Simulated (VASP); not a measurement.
# GaSb (F-43m) in VASP: single point with PBE

Aim: the single point of GaSb with PBE.

All numbers are computed with VASP 6.6.1; they aren't measurements. Logs are shortened: lines on timing, memory, paths and dates and some standing lists are left out, and cuts for length are marked.

### Step 1. The cell of the first run

Symmetry: F-43m, No. 216, cubic system. The conventional cell has a = 6.214 Å, b = 6.214 Å, c = 6.214 Å, α = 90.00°, β = 90.00°, γ = 90.00°. Within 3.5 Å of Ga (site symmetry -43m) lie 4 Sb at 2.69 Å. Within 3.5 Å of Sb (site symmetry -43m) lie 4 Ga at 2.69 Å.

### Step 2. Single point, PBE

File INCAR:

```
ALGO = Normal
EDIFF = 1E-6
ENCUT = 500
GGA = PE
GGA_COMPAT = False
ISIF = 2
ISMEAR = 0
LASPH = True
LCHARG = False
LREAL = False
LWAVE = False
NBANDS = 16
NELM = 120
PREC = Accurate
SIGMA = 0.1
```

File KPOINTS:

```
k-points
0
Gamma
  12 12 12
```

File POSCAR:

```
GaSb
1.0
    0.0000000000      3.1071656517      3.1071656517
    3.1071656517      0.0000000000      3.1071656517
    3.1071656517      3.1071656517      0.0000000000
Ga Sb
1 1
Direct
    0.0000000000      0.0000000000      0.0000000000
    0.2500000000      0.2500000000      0.2500000000
```

Potentials or basis: VASP PAW PBE potentials, release 64 (Ga_d, Sb).

Command:

```
> cat potpaw_PBE.64/Ga_d/POTCAR potpaw_PBE.64/Sb/POTCAR > POTCAR
> mpirun -np 1 vasp_std > vasp.out
```

OUTCAR:

```text
EDIFF = 1E-6
   ENCUT = 500
   GGA = PE
   ISIF = 2
   ISMEAR = 0
   LASPH = True
   LREAL = False
   NELM = 120
   PREC = Accurate

 ion  position               nearest neighbor table
   1  0.000  0.000  0.000-   2 2.69   2 2.69   2 2.69   2 2.69
   2  0.250  0.250  0.250-   1 2.69   1 2.69   1 2.69   1 2.69

  LATTYP: Found a face centered cubic cell.
 ALAT       =     6.2143313034

  Lattice vectors:

 A1 = (   0.0000000000,   3.1071656517,   3.1071656517)
 A2 = (   3.1071656517,   0.0000000000,   3.1071656517)
 A3 = (   3.1071656517,   3.1071656517,   0.0000000000)

Analysis of symmetry for initial positions (statically):
=====================================================================
 Subroutine PRICEL returns:
 Original cell was already a primitive cell.

 Routine SETGRP: Setting up the symmetry group for a
 face centered cubic supercell.

 Subroutine GETGRP returns: Found 24 space group operations
 (whereof 24 operations were pure point group operations)
 out of a pool of 48 trial point group operations.

The static configuration has the point symmetry T_d .

Analysis of symmetry for dynamics (positions and initial velocities):
=====================================================================
 Subroutine PRICEL returns:
 Original cell was already a primitive cell.

 Routine SETGRP: Setting up the symmetry group for a
 face centered cubic supercell.

 Subroutine GETGRP returns: Found 24 space group operations
 (whereof 24 operations were pure point group operations)
 out of a pool of 48 trial point group operations.

The dynamic configuration has the point symmetry T_d .

 Subroutine INISYM returns: Found 24 space group operations
 (whereof 24 operations are pure point group operations),
 and found     1 'primitive' translations

----------------------------------------------------------------------------------------

                                     Primitive cell

  volume of cell :      59.9961

  direct lattice vectors                    reciprocal lattice vectors
     0.000000000  3.107165652  3.107165652    -0.160918360  0.160918360  0.160918360
     3.107165652  0.000000000  3.107165652     0.160918360 -0.160918360  0.160918360
     3.107165652  3.107165652  0.000000000     0.160918360  0.160918360 -0.160918360

  length of vectors
     4.394195805  4.394195805  4.394195805     0.278718775  0.278718775  0.278718775

  position of ions in fractional coordinates (direct lattice)
     0.000000000  0.000000000  0.000000000
     0.250000000  0.250000000  0.250000000

  ion indices of the primitive-cell ions
   primitive index   ion index
                 1           1
                 2           2

----------------------------------------------------------------------------------------

 KPOINTS: k-points

Automatic generation of k-mesh.
 Grid dimensions read from file:
 generate k-points for:   12   12   12

 Generating k-lattice:

  Cartesian coordinates                     Fractional coordinates (reciprocal lattice)
    -0.013409863  0.013409863  0.013409863     0.083333333  0.000000000  0.000000000
     0.013409863 -0.013409863  0.013409863     0.000000000  0.083333333  0.000000000
     0.013409863  0.013409863 -0.013409863     0.000000000  0.000000000  0.083333333

  Length of vectors
     0.023226565  0.023226565  0.023226565

  Shift w.r.t. Gamma in fractional coordinates (k-lattice)
     0.000000000  0.000000000  0.000000000

 Subroutine IBZKPT returns following result:
 ===========================================

 Found     72 irreducible k-points:

 Following reciprocal coordinates:
            Coordinates               Weight
  0.000000  0.000000  0.000000      1.000000
  0.083333  0.000000  0.000000      8.000000
  0.166667  0.000000  0.000000      8.000000
  0.250000  0.000000  0.000000      8.000000
  0.333333  0.000000  0.000000      8.000000
  0.416667  0.000000  0.000000      8.000000
[... 16 lines left out ...]
  0.500000  0.166667  0.000000     24.000000
 -0.416667  0.166667  0.000000     24.000000
 [... further k-points ...]
   k-points           NKPTS =     72   k-points in BZ     NKDIM =     72   number of bands    NBANDS=     16
   number of dos      NEDOS =    301   number of ions     NIONS =      2
   total plane-waves  NPLWV =  32768
   dimension x,y,z NGX =    32 NGY =   32 NGZ =   32
   dimension x,y,z NGXF=    64 NGYF=   64 NGZF=   64
   ions per type =               1   1
   NGX,Y,Z   is equivalent  to a cutoff of  12.11, 12.11, 12.11 a.u.
   NGXF,Y,Z  is equivalent  to a cutoff of  24.21, 24.21, 24.21 a.u.
 SYSTEM =  unknown system
   PREC   = accura    normal or accurate (medium, high low for compatibility)
   ISTART =      0    job   : 0-new  1-cont  2-samecut
   ICHARG =      2    charge: 1-file 2-atom 10-const
   ISPIN  =      1    spin polarized calculation?
   LNONCOLLINEAR =      F non collinear calculations
   LSORBIT =      F    spin-orbit coupling
   LASPH  =      T    aspherical Exc in radial PAW
   ENCUT  =  500.0 eV  36.75 Ry    6.06 a.u.   8.01  8.01  8.01*2*pi/ulx,y,z
   NELM   =    120;   NELMIN=  2; NELMDL= -5     # of ELM steps
   EDIFF  = 0.1E-05   stopping-criterion for ELM
   LREAL  =      F    real-space projection
   EDIFFG = 0.1E-04   stopping-criterion for IOM
   NSW    =      0    number of steps for IOM
   IBRION =     -1    ionic relax: 0-MD 1-quasi-New 2-CG
   NFREE  =      0    steps in history (QN), initial steepest desc. (CG)
   ISIF   =      2    stress and relaxation
   ISYM   =      2    0-nonsym 1-usesym 2-fastsym
   POTIM  = 0.5000    time-step for ionic-motion
   TEBEG  =    0.0;   TEEND  =   0.0 temperature during run
   PSTRESS=    0.0 pullay stress
   NELECT =      18.0000    total number of electrons
   NUPDOWN=      -1.0000    fix difference up-down
   EMIN   =  10.00;   EMAX   =-10.00  energy-range for DOS
   EFERMI =   0.00;   METHOD = LEGACY
   ISMEAR =     0;   SIGMA  =   0.10  broadening in eV -4-tet -1-fermi 0-gaus
   EFERMI_NEDOS =   21; number of points for ismear=-14 and -15
   IALGO  =     38    algorithm
   IMIX   =      4    mixing-type and parameters
     AMIX     =   0.40;   BMIX     =  1.00
     AMIX_MAG =   1.60;   BMIX_MAG =  1.00
  volume/ion in A,a.u.               =      30.00       202.44
  Fermi-wavevector in a.u.,A,eV,Ry     =   1.095951  2.071048 16.342084  1.201109
  Thomas-Fermi vector in A             =   2.232284
   LORBIT       =      0    0 simple, 1 ext, 2 COOP (PROOUT), +10 PAW based schemes
   GGA     = PE    functional components
   LHFCALC =     F    Hartree Fock is set to
   AEXX    =    0.0000 exact exchange contribution
   IVDW    =     0    specifies the selected vdW correction
   LEPSILON=     F    determine dielectric tensor
   LRPA    =     F    only Hartree local field effects (RPA)
 non-spin polarized calculation
 Gauss-broadening in eV      SIGMA  =   0.10
  energy-cutoff  :      500.00
  volume of cell :       60.00
 maximum number of plane-waves:      1546
   NGX = 17   NGY = 17   NGZ = 17

 number of electron      18.0000015 magnetization

 Free energy of the ion-electron system (eV)
  ---------------------------------------------------
  ext. energy  EPLUGINS =         0.00000000
  ---------------------------------------------------
  free energy    TOTEN  =        -7.37301668 eV

  energy without entropy =       -7.37287981  energy(sigma->0) =       -7.37294825

 E-fermi :   4.4514     XC(G=0):  -8.8863

 val. band max:        4.4018660964   @ k =   0.0000   0.0000   0.0000
 cond. band min:       4.7120705659   @ k =   0.5000   0.0000   0.0000
 fundamental gap:      0.3102044695
 Fermi energy:         4.4513804265

 k-point     1 :       0.0000    0.0000    0.0000
  band No.  band energies     occupation
      1     -10.5455      2.00000
      2     -10.5455      2.00000
      3     -10.5455      2.00000
      4     -10.5025      2.00000
      5     -10.5025      2.00000
      6      -6.7583      2.00000
[... 8 lines left out ...]
     15      12.9051      0.00000
     16      12.9051      0.00000

 k-point     2 :       0.0833    0.0000    0.0000
  band No.  band energies     occupation
      1     -10.5470      2.00000
      2     -10.5448      2.00000
      3     -10.5448      2.00000
      4     -10.5026      2.00000
      5     -10.5026      2.00000
      6      -6.6909      2.00000
[... 8 lines left out ...]
     15      12.4294      0.00000
     16      12.4294      0.00000

 k-point     3 :       0.1667    0.0000    0.0000
  band No.  band energies     occupation
      1     -10.5512      2.00000
      2     -10.5429      2.00000
      3     -10.5429      2.00000
      4     -10.5028      2.00000
      5     -10.5028      2.00000
      6      -6.4929      2.00000
[... 8 lines left out ...]
     15      11.9758      0.00000
     16      11.9758      0.00000

 k-point     4 :       0.2500    0.0000    0.0000
  band No.  band energies     occupation
      1     -10.5569      2.00000
      2     -10.5405      2.00000
      3     -10.5405      2.00000
      4     -10.5028      2.00000
      5     -10.5028      2.00000
      6      -6.1801      2.00000
[... 8 lines left out ...]
     15      11.9474      0.00000
     16      11.9474      0.00000

 k-point     5 :       0.3333    0.0000    0.0000
  band No.  band energies     occupation
      1     -10.5625      2.00000
      2     -10.5383      2.00000
      3     -10.5383      2.00000
      4     -10.5027      2.00000
      5     -10.5027      2.00000
      6      -5.7913      2.00000
[... 8 lines left out ...]
     15      12.4363      0.00000
     16      12.4363      0.00000

 k-point     6 :       0.4167    0.0000    0.0000
  band No.  band energies     occupation
      1     -10.5666      2.00000
      2     -10.5369      2.00000
      3     -10.5369      2.00000
      4     -10.5024      2.00000
      5     -10.5024      2.00000
      6      -5.4201      2.00000
[... 8 lines left out ...]
     15      13.3322      0.00000
     16      13.3322      0.00000

 k-point     7 :       0.5000    0.0000    0.0000
  band No.  band energies     occupation
      1     -10.5681      2.00000
      2     -10.5364      2.00000
      3     -10.5364      2.00000
      4     -10.5022      2.00000
      5     -10.5022      2.00000
      6      -5.2515      2.00000
[... 8 lines left out ...]
     15      14.1349      0.00000
     16      14.1349      0.00000

 k-point     8 :       0.0833    0.0833    0.0000
  band No.  band energies     occupation
      1     -10.5483      2.00000
      2     -10.5441      2.00000
      3     -10.5441      2.00000
      4     -10.5030      2.00000
      5     -10.5023      2.00000
      6      -6.6683      2.00000
[... 8 lines left out ...]
     15      11.8035      0.00000
     16      12.9925      0.00000

 k-point     9 :       0.1667    0.0833    0.0000
  band No.  band energies     occupation
      1     -10.5519      2.00000
      2     -10.5426      2.00000
      3     -10.5423      2.00000
      4     -10.5035      2.00000
      5     -10.5021      2.00000
      6      -6.5133      2.00000
[... 8 lines left out ...]
     15      11.4257      0.00000
     16      12.7098      0.00000
[... 172 lines left out ...]
 k-point    19 :       0.1667    0.1667    0.0000
  band No.  band energies     occupation
      1     -10.5557      2.00000
      2     -10.5404      2.00000
      3     -10.5404      2.00000
      4     -10.5045      2.00000
      5     -10.5016      2.00000
      6      -6.4021      2.00000
[... 8 lines left out ...]
     15      11.8543      0.00000
     16      13.2548      0.00000

 k-point    20 :       0.2500    0.1667    0.0000
  band No.  band energies     occupation
      1     -10.5604      2.00000
      2     -10.5382      2.00000
      3     -10.5379      2.00000
      4     -10.5054      2.00000
      5     -10.5013      2.00000
      6      -6.1667      2.00000
[... 8 lines left out ...]
     15      12.6154      0.00000
     16      13.2416      0.00000

 k-point    21 :       0.3333    0.1667    0.0000
  band No.  band energies     occupation
      1     -10.5651      2.00000
      2     -10.5364      2.00000
      3     -10.5355      2.00000
      4     -10.5058      2.00000
      5     -10.5011      2.00000
      6      -5.8287      2.00000
[... 8 lines left out ...]
     15      13.0071      0.00000
     16      13.4709      0.00000

 k-point    22 :       0.4167    0.1667    0.0000
  band No.  band energies     occupation
      1     -10.5688      2.00000
      2     -10.5351      2.00000
      3     -10.5339      2.00000
      4     -10.5056      2.00000
      5     -10.5012      2.00000
      6      -5.4404      2.00000
[... 8 lines left out ...]
     15      13.3400      0.00000
     16      14.1315      0.00000

 k-point    23 :       0.5000    0.1667    0.0000
  band No.  band energies     occupation
      1     -10.5708      2.00000
      2     -10.5345      2.00000
      3     -10.5333      2.00000
      4     -10.5047      2.00000
      5     -10.5017      2.00000
      6      -5.1233      2.00000
[... 8 lines left out ...]
     15      13.9583      0.00000
     16      14.1832      0.00000

 k-point    24 :      -0.4167    0.1667    0.0000
  band No.  band energies     occupation
      1     -10.5706      2.00000
      2     -10.5345      2.00000
      3     -10.5337      2.00000
      4     -10.5038      2.00000
      5     -10.5025      2.00000
      6      -5.0719      2.00000
[... 8 lines left out ...]
     15      12.9852      0.00000
     16      13.4297      0.00000

 [... further k-points ...]

------------------------ aborting loop because EDIFF is reached ----------------------------------------

  FORCE on cell =-STRESS in cart. coord.  units (eV):
  Direction    XX          YY          ZZ          XY          YZ          ZX
  --------------------------------------------------------------------------------------
  -------------------------------------------------------------------------------------
  Total        0.0210211      0.0210211      0.0210211     -0.0000000     -0.0000000      0.0000000
  in kB        0.5613615      0.5613615      0.5613615     -0.0000000     -0.0000000      0.0000000
  external PRESSURE =       0.5613615 kB  Pullay stress =       0.0000000 kB

 VOLUME and BASIS-vectors are now :
 -----------------------------------------------------------------------------
  energy-cutoff  :      500.00
  volume of cell :       60.00
      direct lattice vectors                 reciprocal lattice vectors
     0.000000000  3.107165652  3.107165652    -0.160918360  0.160918360  0.160918360
     3.107165652  0.000000000  3.107165652     0.160918360 -0.160918360  0.160918360
     3.107165652  3.107165652  0.000000000     0.160918360  0.160918360 -0.160918360

 POSITION                                       TOTAL-FORCE (eV/Angst)
 -----------------------------------------------------------------------------------
      0.00000      0.00000      0.00000         0.000000      0.000000      0.000000
      1.55358      1.55358      1.55358        -0.000000     -0.000000     -0.000000
 -----------------------------------------------------------------------------------
    total drift:                                0.000001      0.000001      0.000001

  FREE ENERGIE OF THE ION-ELECTRON SYSTEM (eV)
  ---------------------------------------------------
  free  energy   TOTEN  =        -7.3730166825 eV

  energy  without entropy=       -7.3728798125  energy(sigma->0) =       -7.37294825
```

Run time: 29 s. Hardware: 1 thread of Intel Xeon (Emerald Rapids), shared host; peak memory 0.22 GiB.

What came out:

```
Free energy            : -7.3730 eV
Pressure               : 0.1 GPa
Band gap on the k mesh : zero (filled and empty bands touch)
```

Levels at points of the mesh, in eV from the Fermi level:
| k point | band 6 | band 7 | band 8 | band 9 | band 10 | band 11 | band 12 | band 13 |
| --- | --- | --- | --- | --- | --- | --- | --- | --- |
| (0.00, 0.00, 0.00) | -11.21 | -0.34 | -0.05 | -0.05 | -0.05 | 2.74 | 2.74 | 2.74 |
| (0.50, 0.00, 0.00) | -9.70 | -6.19 | -1.13 | -1.13 | 0.26 | 3.70 | 3.70 | 6.44 |
| (0.50, 0.50, 0.00) | -8.94 | -6.65 | -2.46 | -2.46 | 0.90 | 1.29 | 8.33 | 8.33 |

Caveat: semilocal functionals underestimate gaps, and a narrow one can read as zero; spin-orbit coupling is left out, which moves the levels of the heavy elements.

The gap in the log of VASP goes by the Fermi energy; the results here count the filled bands.